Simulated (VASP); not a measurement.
Set up this calculation in VASP 6.6.1, as the native input.

```yaml
Task: single point
Functional: PBE
Potentials_or_basis: VASP PAW PBE potentials, release 64 (Ba_sv, Te)
Cutoff: 520 eV
k_mesh: 6 × 6 × 4
Occupations: fermi-dirac, width 0.02 eV
Spin: no spin polarisation
Dipole_correction: no
Further_INCAR_settings: ALGO = Normal; EDIFF = 1e-07; NBANDS = 24
```

The structure of BaTe lies in POSCAR:

```
BaTe
1.0
    4.8953715718      0.0000000000      0.0000000000
   -2.4476857859      4.2395161422      0.0000000000
    0.0000000000      0.0000000000      8.5840689438
Ba Te
2 2
Direct
    0.0000000000      0.0000000000      0.0000000000
    0.0000000000      0.0000000000      0.5000000000
    0.3333333333      0.6666666667      0.2500000000
    0.6666666667      0.3333333333      0.7500000000
```

The input as run:

INCAR

```
SYSTEM = BaTe
PREC = Accurate
ENCUT = 520
EDIFF = 1E-7
ISMEAR = -1
SIGMA = 0.02
LREAL = .FALSE.
LASPH = .TRUE.
NELM = 60
ALGO = Normal
ISIF = 2
LWAVE = .FALSE.
LCHARG = .FALSE.
GGA = PE
NBANDS = 24
```

KPOINTS

```
regular mesh
0
G
  6 6 4
  0 0 0
```

Potentials or basis: VASP PAW PBE potentials, release 64 (Ba_sv, Te).

The run is started by

```console
$ cat potpaw_PBE.64/Ba_sv/POTCAR potpaw_PBE.64/Te/POTCAR > POTCAR
$ mpirun -np 1 vasp_std > vasp.out
```

It gave:

| Property | Result |
| --- | --- |
| Pressure | 0.4 GPa |
| Band gap on the k mesh | 1.67 eV (least direct gap 1.72 eV) |

Caveat: spin-orbit coupling is left out, which moves the levels of the heavy elements.

Wall time 34 s on 1 thread of Intel(R) Xeon(R) 6975P-C (Granite Rapids) (shared host), peak memory 0.31 GiB.
